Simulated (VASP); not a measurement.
Input of a VASP 6.6.1 run:

The input INCAR:

```
SYSTEM = Bi
ALGO = Fast
EDIFF = 1E-6
EDIFFG = -0.01
ENCUT = 600
GGA = PE
IBRION = 2
ISIF = 4
ISMEAR = 0
IVDW = 12
LASPH = .TRUE.
LCHARG = .FALSE.
LREAL = .FALSE.
LWAVE = .FALSE.
NELM = 80
NSW = 50
PREC = Accurate
SIGMA = 0.1
```

The input KPOINTS:

```
k-points
0
G
  12 12 12
  0 0 0
```

POSCAR

```
Bi
1.0
    2.3012029916      1.3286001667      3.9944403557
   -2.3012029916      1.3286001667      3.9944403557
    0.0000000000     -2.6572003333      3.9944403557
Bi
2
Direct
    0.2355840033      0.2355840033      0.2355840033
    0.7644159967      0.7644159967      0.7644159967
```

Potentials or basis: VASP PAW PBE potentials, release 64 (Bi_d).

Launch:

```console
$ cat potpaw_PBE.64/Bi_d/POTCAR > POTCAR
$ mpirun -np 1 vasp_std > vasp.out
```

(1) Predict the band gap on the k mesh.

(2) What does it give for the dispersion energy per atom?

Results:

(1) zero (bands 15 and 16 overlap by 0.20 eV).

(2) -0.435 eV.

Caveat: spin-orbit coupling is left out, which moves the levels of the heavy elements.

Time and hardware: the PBE+D3(BJ) cell relaxation behind this (2 atoms in its input) took 14 min on one MPI rank of Intel Xeon 6975P-C (Granite Rapids). The host was shared, so the time is rough.
